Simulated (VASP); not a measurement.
# TiSi2 (P-1) in VASP: electric field gradients with PBEsol

Aim: the electric field gradients of TiSi2 with PBEsol.

Everything below comes from runs of VASP 6.6.1. Logs are shortened: lines on timing, memory, paths and dates and some standing lists are left out, and cuts for length are marked.

**1. The cell of the first run**

The typed cell holds 6 atoms: a = 5.986 Å, b = 4.926 Å, c = 4.801 Å, α = 74.17°, β = 51.95°, γ = 50.09°.

**2. Electric field gradients, PBEsol (equal xy, yz and zx shear strains of +2 %)**

File INCAR:

```
SYSTEM = TiSi2
PREC = Accurate ; ENCUT = 520
EDIFF = 1E-8 ; ISMEAR = -1
SIGMA = 0.08 ; LREAL = .False.
LASPH = .True. ; NELM = 60
ALGO = Normal ; ISIF = 2
LWAVE = .False. ; LCHARG = .False.
GGA = PS ; LEFG = .True.
NBANDS = 29
```

File KPOINTS:

```
regular mesh
0
Gamma
  8 8 8
  0 0 0
```

File POSCAR:

```
TiSi2
1.0
    0.0837950000      4.1606150000      4.3026800000
    2.4291150000      0.0664800000      4.2853650000
    2.4276800000      4.1418650000      0.0650450000
Ti Si
2 4
Direct
    0.7500000000      0.7500000000      0.7500000000
    0.5000000000      0.5000000000      0.5000000000
    0.0830000000      0.4170000000      0.0830000000
    0.4170000000      0.0830000000      0.4170000000
    0.1670000000      0.8330000000      0.1670000000
    0.8330000000      0.1670000000      0.8330000000
```

Potentials or basis: VASP PAW PBE potentials, release 64 (Ti_sv, Si).

Launch:

```bash
$ cat potpaw_PBE.64/Ti_sv/POTCAR potpaw_PBE.64/Si/POTCAR > POTCAR
$ mpirun -np 1 vasp_std > vasp.out
```

OUTCAR:

```text
SYSTEM = TiSi2
   PREC = Accurate
   ENCUT = 520
   EDIFF = 1E-8
   ISMEAR = -1
   LREAL = .False.
   LASPH = .True.
   NELM = 60
   ISIF = 2
   GGA = PS

 ion  position               nearest neighbor table
   1  0.750  0.750  0.750-   5 2.51   5 2.52   6 2.54   6 2.57   3 2.73   4 2.73   4 2.74   3 2.74
                             4 2.78   3 2.78
   2  0.500  0.500  0.500-   3 2.51   3 2.52   4 2.54   4 2.57   5 2.73   6 2.73   6 2.74   5 2.74
                             6 2.78   5 2.78
   3  0.083  0.417  0.083-   2 2.51   2 2.52   5 2.54   5 2.58   4 2.73   1 2.73   1 2.74   4 2.75
                             4 2.77   1 2.78
   4  0.417  0.083  0.417-   6 2.51   6 2.52   2 2.54   2 2.57   3 2.73   1 2.73   1 2.74   3 2.75
                             3 2.77   1 2.78
   5  0.167  0.833  0.167-   1 2.51   1 2.52   3 2.54   3 2.58   6 2.73   2 2.73   2 2.74   6 2.75
                             6 2.77   2 2.78
   6  0.833  0.167  0.833-   4 2.51   4 2.52   1 2.54   1 2.57   5 2.73   2 2.73   2 2.74   5 2.75
                             5 2.77   2 2.78

  Warning from LATTYP: Got some problem with cell dimensions!
  Tried to take original basis but could not verify dimensions!
  LATTYP: Found a triclinic cell.
 ALAT       =     8.4059036799
 B/A-ratio  =     0.5678719931
 C/A-ratio  =     0.6979433561
 COS(alpha) =     0.0004915865
 COS(beta)  =     0.3615841816
 COS(gamma) =     0.8619969697

  Lattice vectors:

 A1 = (  -7.2021150000,  -0.1142100000,  -4.3330950000)
 A2 = (  -4.7730000000,  -0.0477300000,  -0.0477300000)
 A3 = (  -0.0014350000,   4.0753850000,  -4.2203200000)

Analysis of symmetry for initial positions (statically):
=====================================================================
 Subroutine PRICEL returns:
 Original cell was already a primitive cell.

 Routine SETGRP: Setting up the symmetry group for a
 triclinic supercell.

 Subroutine GETGRP returns: Found  2 space group operations
 (whereof  1 operations were pure point group operations)
 out of a pool of  2 trial point group operations.

The static configuration has the point symmetry C_1 .
 The point group associated with its full space group is S_2 .

Analysis of symmetry for dynamics (positions and initial velocities):
[... 174 lines left out ...]

 k-point     1 :       0.0000    0.0000    0.0000
  band No.  band energies     occupation
      1     -45.8689      2.00000
      2     -45.8391      2.00000
      3     -22.3660      2.00000
      4     -22.3453      2.00000
      5     -22.2682      2.00000
      6     -22.2616      2.00000
[... 757 lines left out ...]
     28      14.3060      0.00000
     29      14.3676      0.00000

 [... further k-points ...]

------------------------ aborting loop because EDIFF is reached ----------------------------------------

  FORCE on cell =-STRESS in cart. coord.  units (eV):
  Direction    XX          YY          ZZ          XY          YZ          ZX
  --------------------------------------------------------------------------------------
  -------------------------------------------------------------------------------------
  Total       -0.3987587     -0.9861334     -0.8395819     -1.3546382     -0.9826578     -1.6336485
  in kB       -7.6297440    -18.8684157    -16.0643369    -25.9192888    -18.8019133    -31.2577979
  external PRESSURE =     -14.1874989 kB  Pullay stress =       0.0000000 kB

 VOLUME and BASIS-vectors are now :
 -----------------------------------------------------------------------------
  energy-cutoff  :      520.00
  volume of cell :       83.74
      direct lattice vectors                 reciprocal lattice vectors
     0.083795000  4.160615000  4.302680000    -0.211917640  0.122355089  0.118225204
     2.429115000  0.066480000  4.285365000     0.209593822 -0.124678907  0.116480430
     2.427680000  4.141865000  0.065045000     0.209512844  0.120529336 -0.120630001

 POSITION                                       TOTAL-FORCE (eV/Angst)
 -----------------------------------------------------------------------------------
      3.70544      6.27672      6.48982         0.125901      0.127873      0.101680
      2.47030      4.18448      4.32654        -0.125901     -0.127873     -0.101680
      1.22139      0.71683      2.14952         0.044432      0.233927     -0.020968
      1.24890      3.46765      2.17703         0.065337     -0.110601      0.079013
      2.44287      1.44189      4.29912        -0.044432     -0.233927      0.020968
      2.49772      6.92707      4.35397        -0.065337      0.110601     -0.079013
 -----------------------------------------------------------------------------------
    total drift:                               -0.000000     -0.000000     -0.000000

  FREE ENERGIE OF THE ION-ELECTRON SYSTEM (eV)
  ---------------------------------------------------
  free  energy   TOTEN  =       -43.6522793602 eV

  energy  without entropy=      -43.6086198205  energy(sigma->0) =      -43.63044959

 Electric field gradients (V/A^2)
---------------------------------------------------------------------
 ion       V_xx      V_yy      V_zz      V_xy      V_xz      V_yz
---------------------------------------------------------------------
   1      -2.618    10.218    -7.600     5.305     5.486     3.489
   2      -2.618    10.218    -7.600     5.305     5.486     3.489
   3       2.001    13.554   -15.555     2.551    29.423     0.704
   4       0.687    12.352   -13.040     1.839   -24.361     1.003
   5       2.001    13.554   -15.555     2.551    29.423     0.704
   6       0.687    12.352   -13.040     1.839   -24.361     1.003
---------------------------------------------------------------------

 Electric field gradients after diagonalization (V/A^2)
 (convention: |V_zz| > |V_xx| > |V_yy|)
----------------------------------------------------------------------
 ion       V_xx      V_yy      V_zz     asymmetry (V_yy - V_xx)/ V_zz
----------------------------------------------------------------------
   1     -11.135    -2.303    13.438       0.657
   2     -11.135    -2.303    13.438       0.657
   3      24.485    13.015   -37.500       0.306
   4      19.242    12.327   -31.569       0.219
   5      24.485    13.015   -37.500       0.306
   6      19.242    12.327   -31.569       0.219
----------------------------------------------------------------------

           NMR quadrupolar parameters

 Cq : quadrupolar parameter    Cq=e*Q*V_zz/h
 eta: asymmetry parameters     (V_yy - V_xx)/ V_zz
 Q  : nuclear electric quadrupole moment in mb (millibarn)
----------------------------------------------------------------------
 ion       Cq(MHz)       eta       Q (mb)
----------------------------------------------------------------------
   1       0.032       0.657       1.000
   2       0.032       0.657       1.000
   3      -0.091       0.306       1.000
   4      -0.076       0.219       1.000
   5      -0.091       0.306       1.000
   6      -0.076       0.219       1.000
----------------------------------------------------------------------
```

Wall time 15 min (1 thread of Oxide Virtual Turin-like, shared host); peak memory 0.59 GiB.

What came out:

* Free energy: -43.6523 eV
* Pressure: -1.4 GPa
* Largest force: 0.239 eV/Å
* Band gap on the k mesh: zero (bands 20 and 21 overlap by 1.83 eV)
* Largest electric field gradient by atom: Ti +13.4; Si -37.5, -31.6 (each value once) V/Å²

Forces in eV/Å, atoms in the order of the input:
```
Ti   0.126  0.128  0.102
Ti  -0.126 -0.128 -0.102
Si   0.044  0.234 -0.021
Si   0.065 -0.111  0.079
Si  -0.044 -0.234  0.021
Si  -0.065  0.111 -0.079
```

Levels at points of the mesh, in eV from the Fermi level:
| k point | band 18 | band 19 | band 20 | band 21 | band 22 | band 23 |
| --- | --- | --- | --- | --- | --- | --- |
| (0.00, 0.00, 0.00) | -1.90 | -1.70 | -1.48 | -0.94 | 2.01 | 3.19 |
| (0.50, 0.00, 0.00) | -1.05 | -0.02 | 0.25 | 1.07 | 1.38 | 1.94 |
| (0.00, 0.50, 0.00) | -1.00 | -0.08 | 0.11 | 1.07 | 1.34 | 1.60 |
| (0.50, 0.50, 0.00) | -1.52 | -1.08 | -1.01 | 0.79 | 0.82 | 3.16 |
| (0.00, 0.00, 0.50) | -1.15 | -0.14 | 0.13 | 1.09 | 1.41 | 1.69 |
| (0.50, 0.00, 0.50) | -2.34 | -0.89 | -0.82 | 1.25 | 1.27 | 3.23 |
| (0.00, 0.50, 0.50) | -1.21 | -0.65 | -0.64 | 0.88 | 0.96 | 2.24 |
| (0.50, 0.50, 0.50) | -1.16 | -0.01 | 0.11 | 0.93 | 1.28 | 1.84 |

Electric field gradients, principal values (V/Å²):
| atom | least | middle | greatest (by size) |
| --- | --- | --- | --- |
| 1 Ti | -2.303 | -11.135 | 13.438 |
| 2 Ti | -2.303 | -11.135 | 13.438 |
| 3 Si | 13.015 | 24.485 | -37.500 |
| 4 Si | 12.327 | 19.242 | -31.569 |
| 5 Si | 13.015 | 24.485 | -37.500 |
| 6 Si | 12.327 | 19.242 | -31.569 |

Caveat: the cell differs from its parent crystal (equal xy, yz and zx shear strains of +2 %); without QUAD_EFG the Cq values of the log hold for a quadrupole moment of 1 mb, not for the nuclei; the PAW data sets were made with another functional, which shifts forces and pressure a little.
